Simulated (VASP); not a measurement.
# RbTl2N (P-6m2) in VASP: further runs

The runs below take RbTl2N through single point, with PBE.

Everything below comes from runs of VASP 6.6.1. Logs are shortened: lines on timing, memory, paths and dates and some standing lists are left out, and cuts for length are marked.

### 1 The cell of the first run

Symmetry: P-6m2, No. 187, hexagonal system. Conventional cell: a = 4.739 Å, b = 4.739 Å, c = 9.531 Å, α = 90.00°, β = 90.00°, γ = 120.00°. Rb (site symmetry -6m2) has 6 Tl at 3.87 Å and 6 Rb at 4.74 Å within 5.1 Å. Within 2.7 Å of Tl (site symmetry 3m) lie 1 N at 2.03 Å. Within 2.7 Å of N (site symmetry -6m2) lie 2 Tl at 2.03 Å.

The cell was generated, and may not be a known phase.

### 2 Single point, PBE

The input, INCAR:

```
ALGO = Normal ; EDIFF = 1E-6
ENCUT = 600 ; GGA = PE
GGA_COMPAT = False ; ISIF = 2
ISMEAR = 0 ; LASPH = True
LCHARG = False ; LREAL = False
LWAVE = False ; NBANDS = 28
NELM = 120 ; PREC = Accurate
SIGMA = 0.15
```

The input, KPOINTS:

```
k-points
0
Gamma
  4 4 2
```

The input, POSCAR:

```
RbTl2N
1.0
    4.7391241802     -0.0000000032      0.0000000000
   -2.3695620874      4.1042019333      0.0000000000
    0.0000000000      0.0000000000      9.5312460265
Rb Tl N
1 2 1
Direct
    0.6666666667      0.3333333333      0.0000000000
    0.0000000000      0.0000000000      0.7131226476
    0.0000000000      0.0000000000      0.2868773524
    0.0000000000      0.0000000000      0.5000000000
```

Potentials or basis: VASP PAW PBE potentials, release 64 (Rb_sv, Tl_d, N).

Run with:

```
$ cat potpaw_PBE.64/Rb_sv/POTCAR potpaw_PBE.64/Tl_d/POTCAR potpaw_PBE.64/N/POTCAR > POTCAR
$ mpirun -np 1 vasp_std > vasp.out
```

OUTCAR:

```text
EDIFF = 1E-6
   ENCUT = 600
   GGA = PE
   ISIF = 2
   ISMEAR = 0
   LASPH = True
   LREAL = False
   NELM = 120
   PREC = Accurate

 ion  position               nearest neighbor table
   1  0.667  0.333  0.000-   2 3.87   3 3.87   2 3.87   3 3.87   2 3.87   3 3.87
   2  0.000  0.000  0.713-   4 2.03   1 3.87   1 3.87   1 3.87   3 4.06
   3  0.000  0.000  0.287-   4 2.03   1 3.87   1 3.87   1 3.87   2 4.06
   4  0.000  0.000  0.500-   2 2.03   3 2.03

  LATTYP: Found a hexagonal cell.
 ALAT       =     4.7391241802
 C/A-ratio  =     2.0111830085

  Lattice vectors:

 A1 = (   4.7391241802,  -0.0000000032,   0.0000000000)
 A2 = (  -2.3695620874,   4.1042019333,   0.0000000000)
 A3 = (   0.0000000000,   0.0000000000,   9.5312460265)

Analysis of symmetry for initial positions (statically):
=====================================================================
 Subroutine PRICEL returns:
 Original cell was already a primitive cell.

 Routine SETGRP: Setting up the symmetry group for a
 hexagonal supercell.

 Subroutine GETGRP returns: Found 12 space group operations
 (whereof 12 operations were pure point group operations)
 out of a pool of 24 trial point group operations.

The static configuration has the point symmetry D_3h.

Analysis of symmetry for dynamics (positions and initial velocities):
=====================================================================
 Subroutine PRICEL returns:
 Original cell was already a primitive cell.

 Routine SETGRP: Setting up the symmetry group for a
 hexagonal supercell.

 Subroutine GETGRP returns: Found 12 space group operations
 (whereof 12 operations were pure point group operations)
 out of a pool of 24 trial point group operations.

The dynamic configuration has the point symmetry D_3h.

 Subroutine INISYM returns: Found 12 space group operations
 (whereof 12 operations are pure point group operations),
 and found     1 'primitive' translations

----------------------------------------------------------------------------------------

                                     Primitive cell

  volume of cell :     185.3858

  direct lattice vectors                    reciprocal lattice vectors
     4.739124180 -0.000000003  0.000000000     0.211009453  0.121826364  0.000000000
    -2.369562087  4.104201933  0.000000000     0.000000000  0.243652729  0.000000000
     0.000000000  0.000000000  9.531246026     0.000000000  0.000000000  0.104918077

  length of vectors
     4.739124180  4.739124180  9.531246026     0.243652729  0.243652729  0.104918077

  position of ions in fractional coordinates (direct lattice)
     0.666666667  0.333333333  0.000000000
     0.000000000  0.000000000  0.713122648
     0.000000000  0.000000000  0.286877352
     0.000000000  0.000000000  0.500000000

  ion indices of the primitive-cell ions
   primitive index   ion index
                 1           1
                 2           2
                 3           3
                 4           4

----------------------------------------------------------------------------------------

 KPOINTS: k-points

Automatic generation of k-mesh.
 Grid dimensions read from file:
 generate k-points for:    4    4    2

 Generating k-lattice:

  Cartesian coordinates                     Fractional coordinates (reciprocal lattice)
     0.052752363  0.030456591  0.000000000     0.250000000  0.000000000  0.000000000
     0.000000000  0.060913182  0.000000000     0.000000000  0.250000000  0.000000000
     0.000000000  0.000000000  0.052459038     0.000000000  0.000000000  0.500000000

  Length of vectors
     0.060913182  0.060913182  0.052459038

  Shift w.r.t. Gamma in fractional coordinates (k-lattice)
     0.000000000  0.000000000  0.000000000

 Subroutine IBZKPT returns following result:
 ===========================================

 Found      8 irreducible k-points:

 Following reciprocal coordinates:
            Coordinates               Weight
  0.000000  0.000000  0.000000      1.000000
  0.250000  0.000000  0.000000      6.000000
  0.500000  0.000000  0.000000      3.000000
  0.250000  0.250000  0.000000      6.000000
  0.000000  0.000000  0.500000      1.000000
  0.250000  0.000000  0.500000      6.000000
  0.500000  0.000000  0.500000      3.000000
  0.250000  0.250000  0.500000      6.000000
   k-points           NKPTS =      8   k-points in BZ     NKDIM =      8   number of bands    NBANDS=     28
   number of dos      NEDOS =    301   number of ions     NIONS =      4
   total plane-waves  NPLWV = 128000
   dimension x,y,z NGX =    40 NGY =   40 NGZ =   80
   dimension x,y,z NGXF=    80 NGYF=   80 NGZF=  160
   ions per type =               1   2   1
   NGX,Y,Z   is equivalent  to a cutoff of  14.03, 14.03, 13.95 a.u.
   NGXF,Y,Z  is equivalent  to a cutoff of  28.06, 28.06, 27.91 a.u.
 SYSTEM =  unknown system
   PREC   = accura    normal or accurate (medium, high low for compatibility)
   ISTART =      0    job   : 0-new  1-cont  2-samecut
   ICHARG =      2    charge: 1-file 2-atom 10-const
   ISPIN  =      1    spin polarized calculation?
   LNONCOLLINEAR =      F non collinear calculations
   LSORBIT =      F    spin-orbit coupling
   LASPH  =      T    aspherical Exc in radial PAW
   ENCUT  =  600.0 eV  44.10 Ry    6.64 a.u.   9.47  9.47 19.04*2*pi/ulx,y,z
   NELM   =    120;   NELMIN=  2; NELMDL= -5     # of ELM steps
   EDIFF  = 0.1E-05   stopping-criterion for ELM
   LREAL  =      F    real-space projection
   EDIFFG = 0.1E-04   stopping-criterion for IOM
   NSW    =      0    number of steps for IOM
   IBRION =     -1    ionic relax: 0-MD 1-quasi-New 2-CG
   NFREE  =      0    steps in history (QN), initial steepest desc. (CG)
   ISIF   =      2    stress and relaxation
   ISYM   =      2    0-nonsym 1-usesym 2-fastsym
   POTIM  = 0.5000    time-step for ionic-motion
   TEBEG  =    0.0;   TEEND  =   0.0 temperature during run
   PSTRESS=    0.0 pullay stress
   NELECT =      40.0000    total number of electrons
   NUPDOWN=      -1.0000    fix difference up-down
   EMIN   =  10.00;   EMAX   =-10.00  energy-range for DOS
   EFERMI =   0.00;   METHOD = LEGACY
   ISMEAR =     0;   SIGMA  =   0.15  broadening in eV -4-tet -1-fermi 0-gaus
   EFERMI_NEDOS =   21; number of points for ismear=-14 and -15
   IALGO  =     38    algorithm
   IMIX   =      4    mixing-type and parameters
     AMIX     =   0.40;   BMIX     =  1.00
     AMIX_MAG =   1.60;   BMIX_MAG =  1.00
  volume/ion in A,a.u.               =      46.35       312.76
  Fermi-wavevector in a.u.,A,eV,Ry     =   0.981905  1.855531 13.117878  0.964137
  Thomas-Fermi vector in A             =   2.112947
   LORBIT       =      0    0 simple, 1 ext, 2 COOP (PROOUT), +10 PAW based schemes
   GGA     = PE    functional components
   LHFCALC =     F    Hartree Fock is set to
   AEXX    =    0.0000 exact exchange contribution
   IVDW    =     0    specifies the selected vdW correction
   LEPSILON=     F    determine dielectric tensor
   LRPA    =     F    only Hartree local field effects (RPA)
 non-spin polarized calculation
 Gauss-broadening in eV      SIGMA  =   0.15
  energy-cutoff  :      600.00
  volume of cell :      185.39
 maximum number of plane-waves:      6219
 NGX is ok and might be reduce to    40

 number of electron      40.0000004 magnetization

 Free energy of the ion-electron system (eV)
  ---------------------------------------------------
  ext. energy  EPLUGINS =         0.00000000
  ---------------------------------------------------
  free energy    TOTEN  =       -10.76865098 eV

  energy without entropy =      -10.75727661  energy(sigma->0) =      -10.76296379

 E-fermi :   0.7188     XC(G=0):  -6.7275

 val. band max:        0.5676097231   @ k =   0.0000   0.0000   0.5000
 cond. band min:       0.8264624574   @ k =   0.5000   0.0000   0.5000
 fundamental gap:      0.2588527343
 Fermi energy:         0.7187708262

 k-point     1 :       0.0000    0.0000    0.0000
  band No.  band energies     occupation
      1     -27.5648      2.00000
      2     -12.9174      2.00000
      3     -11.6758      2.00000
      4     -11.6206      2.00000
      5     -11.6206      2.00000
      6     -10.5520      2.00000
[... 20 lines left out ...]
     27       5.6312      0.00000
     28       6.8100      0.00000

 k-point     2 :       0.2500    0.0000    0.0000
  band No.  band energies     occupation
      1     -27.5617      2.00000
      2     -12.9117      2.00000
      3     -11.6894      2.00000
      4     -11.6654      2.00000
      5     -11.6375      2.00000
      6     -10.5478      2.00000
[... 20 lines left out ...]
     27       6.1440      0.00000
     28       6.1599      0.00000

 k-point     3 :       0.5000    0.0000    0.0000
  band No.  band energies     occupation
      1     -27.5585      2.00000
      2     -12.9060      2.00000
      3     -11.7563      2.00000
      4     -11.6552      2.00000
      5     -11.6543      2.00000
      6     -10.5438      2.00000
[... 20 lines left out ...]
     27       6.0457      0.00000
     28       6.0935      0.00000

 k-point     4 :       0.2500    0.2500    0.0000
  band No.  band energies     occupation
      1     -27.5585      2.00000
      2     -12.9059      2.00000
      3     -11.7312      2.00000
      4     -11.6802      2.00000
      5     -11.6552      2.00000
      6     -10.5436      2.00000
[... 20 lines left out ...]
     27       6.6047      0.00000
     28       6.7443      0.00000

 k-point     5 :       0.0000    0.0000    0.5000
  band No.  band energies     occupation
      1     -27.5648      2.00000
      2     -12.9179      2.00000
      3     -11.6724      2.00000
      4     -11.6205      2.00000
      5     -11.6205      2.00000
      6     -10.5569      2.00000
[... 20 lines left out ...]
     27       5.8043      0.00000
     28       6.3517      0.00000

 k-point     6 :       0.2500    0.0000    0.5000
  band No.  band energies     occupation
      1     -27.5617      2.00000
      2     -12.9104      2.00000
      3     -11.6928      2.00000
      4     -11.6637      2.00000
      5     -11.6374      2.00000
      6     -10.5497      2.00000
[... 20 lines left out ...]
     27       5.1761      0.00000
     28       6.3677      0.00000

 k-point     7 :       0.5000    0.0000    0.5000
  band No.  band energies     occupation
      1     -27.5585      2.00000
      2     -12.9030      2.00000
      3     -11.7628      2.00000
      4     -11.6551      2.00000
      5     -11.6541      2.00000
      6     -10.5431      2.00000
[... 20 lines left out ...]
     27       5.3398      0.00000
     28       6.2059      0.00000

 k-point     8 :       0.2500    0.2500    0.5000
  band No.  band energies     occupation
      1     -27.5585      2.00000
      2     -12.9030      2.00000
      3     -11.7362      2.00000
      4     -11.6816      2.00000
      5     -11.6551      2.00000
      6     -10.5427      2.00000
[... 20 lines left out ...]
     27       5.2833      0.00000
     28       6.7685      0.00000

------------------------ aborting loop because EDIFF is reached ----------------------------------------

  FORCE on cell =-STRESS in cart. coord.  units (eV):
  Direction    XX          YY          ZZ          XY          YZ          ZX
  --------------------------------------------------------------------------------------
  -------------------------------------------------------------------------------------
  Total        0.4245885      0.4245885      0.0367335     -0.0000000      0.0000000     -0.0000000
  in kB        3.6694618      3.6694618      0.3174651     -0.0000000      0.0000000     -0.0000000
  external PRESSURE =       2.5521296 kB  Pullay stress =       0.0000000 kB

 VOLUME and BASIS-vectors are now :
 -----------------------------------------------------------------------------
  energy-cutoff  :      600.00
  volume of cell :      185.39
      direct lattice vectors                 reciprocal lattice vectors
     4.739124180 -0.000000003  0.000000000     0.211009453  0.121826364  0.000000000
    -2.369562087  4.104201933  0.000000000     0.000000000  0.243652729  0.000000000
     0.000000000  0.000000000  9.531246026     0.000000000  0.000000000  0.104918077

 POSITION                                       TOTAL-FORCE (eV/Angst)
 -----------------------------------------------------------------------------------
      2.36956      1.36807      0.00000        -0.000000      0.000000      0.000000
      0.00000      0.00000      6.79695         0.000000     -0.000000     -0.025989
      0.00000      0.00000      2.73430         0.000000     -0.000000      0.025989
      0.00000      0.00000      4.76562         0.000000     -0.000000      0.000000
 -----------------------------------------------------------------------------------
    total drift:                               -0.000000      0.000000      0.000000

  FREE ENERGIE OF THE ION-ELECTRON SYSTEM (eV)
  ---------------------------------------------------
  free  energy   TOTEN  =       -10.7686509756 eV

  energy  without entropy=      -10.7572766111  energy(sigma->0) =      -10.76296379
```

Wall time 87 s (1 thread of Intel Xeon 8481C, shared host); peak memory 0.38 GiB.

What came out:

- Free energy: -10.7687 eV
- Pressure: 0.3 GPa
- Largest force: 0.026 eV/Å
- Band gap on the k mesh: 0.26 eV (least direct gap 0.43 eV)

Forces in eV/Å, atoms in the order of the input:
```
Rb   0.000  0.000  0.000
Tl   0.000  0.000 -0.026
Tl   0.000  0.000  0.026
N    0.000  0.000  0.000
```

Stress tensor (GPa, compression positive):
```
0.37 0.00 0.00
0.00 0.37 0.00
0.00 0.00 0.03
```

Caveat: spin-orbit coupling is left out, which moves the levels of the heavy elements. A k mesh can miss the band edges.

(Part 1 of 2 ends here.)
